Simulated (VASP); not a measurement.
A run of VASP 6.6.1:

Contents of INCAR:

```
SYSTEM = Si
PREC     = Accurate       ! precision mode
ENCUT    = 520            ! plane-wave cutoff, eV
EDIFF    = 1E-7           ! SCF threshold, eV
ISMEAR   = 0              ! smearing method
SIGMA    = 0.03           ! smearing width, eV
LREAL    = .False.        ! projectors in reciprocal space
LASPH    = .True.         ! aspherical terms in the spheres
NELM     = 100            ! most SCF steps
ALGO     = Normal         ! electronic algorithm
ISIF     = 2              ! what is computed and relaxed
LWAVE    = .False.        ! write WAVECAR
LCHARG   = .False.        ! write CHGCAR
NBANDS   = 16             ! bands
```

File KPOINTS:

```
Automatic mesh
0
Gamma
  12 12 6
  0 0 0
```

POSCAR

```
Si
1.0
    3.6607427577      0.0000000000      0.0000000000
   -1.8303713789      3.1702962248      0.0000000000
    0.0000000000      0.0000000000      6.7822581071
Si
4
Direct
    0.3333333333      0.6666666667      0.0391837161
    0.6666666667      0.3333333333      0.5391837161
    0.3333333333      0.6666666667      0.4608162839
    0.6666666667      0.3333333333      0.9608162839
```

Potentials or basis: VASP PAW LDA potentials, release 64 (Si).

Command:

```bash
$ cat potpaw_LDA.64/Si/POTCAR > POTCAR
$ mpirun -np 1 vasp_std > vasp.out
```

Hardware: 1 thread of AMD EPYC 9R45 96-Core Processor (Zen 5) (shared host).

How long does it take, and how much memory?

Run time: 52 s on 1 thread of AMD EPYC 9R45 96-Core Processor (Zen 5), on a shared host, peak memory 0.16 GiB. Counts: scf iterations 14, k points 76.
